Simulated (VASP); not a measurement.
A run of VASP 6.6.1:

File INCAR:

```
SYSTEM = WSe2
PREC = Accurate
ENCUT = 400
EDIFF = 1E-6
ISMEAR = -1
SIGMA = 0.02
LREAL = .False.
LASPH = .True.
NELM = 120
ALGO = Normal
ISIF = 2
LWAVE = .False.
LCHARG = .False.
LDIPOL = .True.
IDIPOL = 3
DIPOL = 0.5 0.5 0.312
GGA = PE
IVDW = 12
NBANDS = 35
GGA_COMPAT = .False.
NELMDL = -8
```

File KPOINTS:

```
Automatic mesh
0
Gamma
  12 12 1
  0 0 0
```

The input POSCAR:

```
WSe2
1.0
    3.2823861608      0.0000000000      0.0000000000
   -1.6411930804      2.8426298003      0.0000000000
    0.0000000000      0.0000000000     44.8155508752
W Se
2 4
Direct
    0.3333333333      0.6666666667      0.2341147300
    0.3333333333      0.6666666667      0.3906683967
    0.6666666667      0.3333333333      0.2717018303
    0.6666666667      0.3333333333      0.1965057891
    0.6666666667      0.3333333333      0.4282773376
    0.6666666667      0.3333333333      0.3530812964
```

Potentials or basis: VASP PAW PBE potentials, release 64 (W_sv, Se).

The run is started by

```sh
$ cat potpaw_PBE.64/W_sv/POTCAR potpaw_PBE.64/Se/POTCAR > POTCAR
$ mpirun -np 1 vasp_std > vasp.out
```

Hardware: 1 thread of Intel Xeon 8259CL (shared host).

Estimate the wall time of this run.

Wall time 13 min on 1 thread of Intel Xeon 8259CL, with other jobs on the host, peak memory 0.49 GiB. Counts: scf iterations 26, k points 19.
